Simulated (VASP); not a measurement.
# Pd (Fm-3m) in VASP: single point with PBEsol

Aim: the single point of Pd with PBEsol.

All numbers are computed with VASP 6.6.1; they aren't measurements. Logs are shortened: lines on timing, memory, paths and dates and some standing lists are left out, and cuts for length are marked.

## 1. The cell of the first run

Symmetry: Fm-3m, No. 225, cubic system. Conventional cell: a = 3.875 Å, b = 3.875 Å, c = 3.875 Å, α = 90.00°, β = 90.00°, γ = 90.00°. Within 3.6 Å of Pd (site symmetry m-3m) lie 12 Pd at 2.74 Å.

## 2. Single point, PBEsol

The input, INCAR:

```
SYSTEM = Pd
  ALGO = Normal
  EDIFF = 1E-6
  ENCUT = 500
  GGA = PS
  GGA_COMPAT = .False.
  ISIF = 2
  ISMEAR = 0
  LASPH = .True.
  LCHARG = .False.
  LREAL = .False.
  LWAVE = .False.
  NBANDS = 11
  NELM = 120
  PREC = Accurate
  SIGMA = 0.1
```

The input, KPOINTS:

```
k-points
0
Gamma
  18 18 18
  0 0 0
```

The input, POSCAR:

```
Pd
1.0
    0.0000000000      1.9374199907      1.9374199907
    1.9374199907      0.0000000000      1.9374199907
    1.9374199907      1.9374199907      0.0000000000
Pd
1
Direct
    0.0000000000      0.0000000000      0.0000000000
```

Potentials or basis: VASP PAW PBE potentials, release 64 (Pd).

The run is started by

```bash
> cat potpaw_PBE.64/Pd/POTCAR > POTCAR
> mpirun -np 1 vasp_std > vasp.out
```

OUTCAR:

```text
SYSTEM = Pd
   EDIFF = 1E-6
   ENCUT = 500
   GGA = PS
   ISIF = 2
   ISMEAR = 0
   LASPH = .True.
   LREAL = .False.
   NELM = 120
   PREC = Accurate

 ion  position               nearest neighbor table
   1  0.000  0.000  0.000-

  LATTYP: Found a face centered cubic cell.
 ALAT       =     3.8748399814

  Lattice vectors:

 A1 = (   0.0000000000,   1.9374199907,   1.9374199907)
 A2 = (   1.9374199907,   0.0000000000,   1.9374199907)
 A3 = (   1.9374199907,   1.9374199907,   0.0000000000)

Analysis of symmetry for initial positions (statically):
=====================================================================
 Subroutine PRICEL returns:
 Original cell was already a primitive cell.

 Routine SETGRP: Setting up the symmetry group for a
 face centered cubic supercell.

 Subroutine GETGRP returns: Found 48 space group operations
 (whereof 48 operations were pure point group operations)
 out of a pool of 48 trial point group operations.

The static configuration has the point symmetry O_h .

Analysis of symmetry for dynamics (positions and initial velocities):
=====================================================================
 Subroutine PRICEL returns:
 Original cell was already a primitive cell.

 Routine SETGRP: Setting up the symmetry group for a
 face centered cubic supercell.

 Subroutine GETGRP returns: Found 48 space group operations
 (whereof 48 operations were pure point group operations)
 out of a pool of 48 trial point group operations.

The dynamic configuration has the point symmetry O_h .

 Subroutine INISYM returns: Found 48 space group operations
 (whereof 48 operations are pure point group operations),
 and found     1 'primitive' translations

----------------------------------------------------------------------------------------

                                     Primitive cell

  volume of cell :      14.5446

  direct lattice vectors                    reciprocal lattice vectors
     0.000000000  1.937419991  1.937419991    -0.258075173  0.258075173  0.258075173
     1.937419991  0.000000000  1.937419991     0.258075173 -0.258075173  0.258075173
     1.937419991  1.937419991  0.000000000     0.258075173  0.258075173 -0.258075173

  length of vectors
     2.739925627  2.739925627  2.739925627     0.446999312  0.446999312  0.446999312

  position of ions in fractional coordinates (direct lattice)
     0.000000000  0.000000000  0.000000000

  ion indices of the primitive-cell ions
   primitive index   ion index
                 1           1

----------------------------------------------------------------------------------------

 KPOINTS: k-points

Automatic generation of k-mesh.
 Grid dimensions read from file:
 generate k-points for:   18   18   18

 Generating k-lattice:

  Cartesian coordinates                     Fractional coordinates (reciprocal lattice)
    -0.014337510  0.014337510  0.014337510     0.055555556  0.000000000  0.000000000
     0.014337510 -0.014337510  0.014337510     0.000000000  0.055555556  0.000000000
     0.014337510  0.014337510 -0.014337510     0.000000000  0.000000000  0.055555556

  Length of vectors
     0.024833295  0.024833295  0.024833295

  Shift w.r.t. Gamma in fractional coordinates (k-lattice)
     0.000000000  0.000000000  0.000000000

 Subroutine IBZKPT returns following result:
 ===========================================

 Found    195 irreducible k-points:

 Following reciprocal coordinates:
            Coordinates               Weight
  0.000000  0.000000  0.000000      1.000000
  0.055556  0.000000  0.000000      8.000000
  0.111111  0.000000  0.000000      8.000000
  0.166667  0.000000  0.000000      8.000000
  0.222222  0.000000  0.000000      8.000000
  0.277778  0.000000  0.000000      8.000000
[... 16 lines left out ...]
 -0.277778  0.055556  0.000000     24.000000
 -0.222222  0.055556  0.000000     24.000000
 [... further k-points ...]
   k-points           NKPTS =    195   k-points in BZ     NKDIM =    195   number of bands    NBANDS=     11
   number of dos      NEDOS =    301   number of ions     NIONS =      1
   total plane-waves  NPLWV =   8000
   dimension x,y,z NGX =    20 NGY =   20 NGZ =   20
   dimension x,y,z NGXF=    40 NGYF=   40 NGZF=   40
   ions per type =               1
   NGX,Y,Z   is equivalent  to a cutoff of  12.14, 12.14, 12.14 a.u.
   NGXF,Y,Z  is equivalent  to a cutoff of  24.27, 24.27, 24.27 a.u.
 SYSTEM =  Pd
   PREC   = accura    normal or accurate (medium, high low for compatibility)
   ISTART =      0    job   : 0-new  1-cont  2-samecut
   ICHARG =      2    charge: 1-file 2-atom 10-const
   ISPIN  =      1    spin polarized calculation?
   LNONCOLLINEAR =      F non collinear calculations
   LSORBIT =      F    spin-orbit coupling
   LASPH  =      T    aspherical Exc in radial PAW
   ENCUT  =  500.0 eV  36.75 Ry    6.06 a.u.   5.00  5.00  5.00*2*pi/ulx,y,z
   NELM   =    120;   NELMIN=  2; NELMDL= -5     # of ELM steps
   EDIFF  = 0.1E-05   stopping-criterion for ELM
   LREAL  =      F    real-space projection
   EDIFFG = 0.1E-04   stopping-criterion for IOM
   NSW    =      0    number of steps for IOM
   IBRION =     -1    ionic relax: 0-MD 1-quasi-New 2-CG
   NFREE  =      0    steps in history (QN), initial steepest desc. (CG)
   ISIF   =      2    stress and relaxation
   ISYM   =      2    0-nonsym 1-usesym 2-fastsym
   POTIM  = 0.5000    time-step for ionic-motion
   TEBEG  =    0.0;   TEEND  =   0.0 temperature during run
   PSTRESS=    0.0 pullay stress
   NELECT =      10.0000    total number of electrons
   NUPDOWN=      -1.0000    fix difference up-down
   EMIN   =  10.00;   EMAX   =-10.00  energy-range for DOS
   EFERMI =   0.00;   METHOD = LEGACY
   ISMEAR =     0;   SIGMA  =   0.10  broadening in eV -4-tet -1-fermi 0-gaus
   EFERMI_NEDOS =   21; number of points for ismear=-14 and -15
   IALGO  =     38    algorithm
   IMIX   =      4    mixing-type and parameters
     AMIX     =   0.40;   BMIX     =  1.00
     AMIX_MAG =   1.60;   BMIX_MAG =  1.00
  volume/ion in A,a.u.               =      14.54        98.15
  Fermi-wavevector in a.u.,A,eV,Ry     =   1.444911  2.730486 28.405800  2.087767
  Thomas-Fermi vector in A             =   2.563152
   LORBIT       =      0    0 simple, 1 ext, 2 COOP (PROOUT), +10 PAW based schemes
   GGA     = PS    functional components
   LHFCALC =     F    Hartree Fock is set to
   AEXX    =    0.0000 exact exchange contribution
   IVDW    =     0    specifies the selected vdW correction
   LEPSILON=     F    determine dielectric tensor
   LRPA    =     F    only Hartree local field effects (RPA)
 non-spin polarized calculation
 Gauss-broadening in eV      SIGMA  =   0.10
  energy-cutoff  :      500.00
  volume of cell :       14.54
 maximum number of plane-waves:       380
   NGX =  9   NGY =  9   NGZ =  9

 number of electron      10.0000002 magnetization

 Free energy of the ion-electron system (eV)
  ---------------------------------------------------
  ext. energy  EPLUGINS =         0.00000000
  ---------------------------------------------------
  free energy    TOTEN  =        -5.96943419 eV

  energy without entropy =       -5.95793399  energy(sigma->0) =       -5.96368409

 E-fermi :   9.8625     XC(G=0): -13.4677

 val. band max:        9.8612735476   @ k =  -0.4444   0.3889   0.1111
 cond. band min:       9.8631199431   @ k =   0.5000   0.1111   0.0000
 fundamental gap:      0.0018463954
 Fermi energy:         9.8625011308

 k-point     1 :       0.0000    0.0000    0.0000
  band No.  band energies     occupation
      1       2.5095      2.00000
      2       6.9401      2.00000
      3       6.9401      2.00000
      4       6.9401      2.00000
      5       8.6111      2.00000
      6       8.6111      2.00000
      7      26.9918      0.00000
      8      31.8430      0.00000
      9      31.8430      0.00000
     10      31.8430      0.00000
     11      35.9078      0.00000

 k-point     2 :       0.0556    0.0000    0.0000
  band No.  band energies     occupation
      1       2.6234      2.00000
      2       6.8983      2.00000
      3       6.9804      2.00000
      4       6.9804      2.00000
      5       8.5912      2.00000
      6       8.5912      2.00000
      7      27.1179      0.00000
      8      31.0809      0.00000
      9      31.9772      0.00000
     10      31.9772      0.00000
     11      35.9537      0.00000

 k-point     3 :       0.1111    0.0000    0.0000
  band No.  band energies     occupation
      1       2.9526      2.00000
      2       6.7936      2.00000
      3       7.0857      2.00000
      4       7.0857      2.00000
      5       8.5494      2.00000
      6       8.5494      2.00000
      7      27.4065      0.00000
      8      29.5371      0.00000
      9      32.3589      0.00000
     10      32.3589      0.00000
     11      36.2927      0.00000

 k-point     4 :       0.1667    0.0000    0.0000
  band No.  band energies     occupation
      1       3.4498      2.00000
      2       6.6939      2.00000
      3       7.2041      2.00000
      4       7.2041      2.00000
      5       8.5421      2.00000
      6       8.5421      2.00000
      7      27.1478      0.00000
      8      28.3300      0.00000
      9      32.9171      0.00000
     10      32.9171      0.00000
     11      36.0715      0.00000
[... 239 lines left out ...]
 k-point    22 :      -0.3333    0.0556    0.0000
  band No.  band energies     occupation
      1       4.5906      2.00000
      2       7.0305      2.00000
      3       7.1162      2.00000
      4       8.0597      2.00000
      5       9.1429      2.00000
      6       9.8744      0.86618
      7      20.7568      0.00000
      8      27.1556      0.00000
      9      31.0526      0.00000
     10      33.1377      0.00000
     11      35.8821      0.00000

 k-point    23 :      -0.2778    0.0556    0.0000
  band No.  band energies     occupation
      1       4.5426      2.00000
      2       7.0840      2.00000
      3       7.2309      2.00000
      4       7.2970      2.00000
      5       8.7768      2.00000
      6       9.3949      2.00000
      7      22.7954      0.00000
      8      27.6759      0.00000
      9      31.7013      0.00000
     10      34.6291      0.00000
     11      35.0492      0.00000

 k-point    24 :      -0.2222    0.0556    0.0000
  band No.  band energies     occupation
      1       4.2488      2.00000
      2       6.6977      2.00000
      3       7.2741      2.00000
      4       7.3109      2.00000
      5       8.4819      2.00000
      6       9.0221      2.00000
      7      24.8381      0.00000
      8      28.0915      0.00000
      9      32.1565      0.00000
     10      34.4960      0.00000
     11      34.9268      0.00000

 [... further k-points ...]
[... 5 lines left out ...]
  --------------------------------------------------------------------------------------
  -------------------------------------------------------------------------------------
  Total       -0.0234334     -0.0234334     -0.0234334      0.0000000      0.0000000      0.0000000
  in kB       -2.5813403     -2.5813403     -2.5813403      0.0000000      0.0000000      0.0000000
  external PRESSURE =      -2.5813403 kB  Pullay stress =       0.0000000 kB

 VOLUME and BASIS-vectors are now :
 -----------------------------------------------------------------------------
  energy-cutoff  :      500.00
  volume of cell :       14.54
      direct lattice vectors                 reciprocal lattice vectors
     0.000000000  1.937419991  1.937419991    -0.258075173  0.258075173  0.258075173
     1.937419991  0.000000000  1.937419991     0.258075173 -0.258075173  0.258075173
     1.937419991  1.937419991  0.000000000     0.258075173  0.258075173 -0.258075173

 POSITION                                       TOTAL-FORCE (eV/Angst)
 -----------------------------------------------------------------------------------
      0.00000      0.00000      0.00000         0.000000     -0.000000     -0.000000
 -----------------------------------------------------------------------------------
    total drift:                                0.000000     -0.000000      0.000000

  FREE ENERGIE OF THE ION-ELECTRON SYSTEM (eV)
  ---------------------------------------------------
  free  energy   TOTEN  =        -5.9694341903 eV

  energy  without entropy=       -5.9579339859  energy(sigma->0) =       -5.96368409
```

It took 12 s on 1 thread of Intel Xeon 8481C, shared host; peak memory 0.15 GiB.

What came out:

| Item | Value |
| --- | --- |
| Free energy | -5.9694 eV |
| Pressure | -0.3 GPa |
| Band gap on the k mesh | zero (bands 5 and 6 overlap by 1.62 eV) |

Caveat: the PAW data sets were made with another functional, which shifts forces and pressure a little.
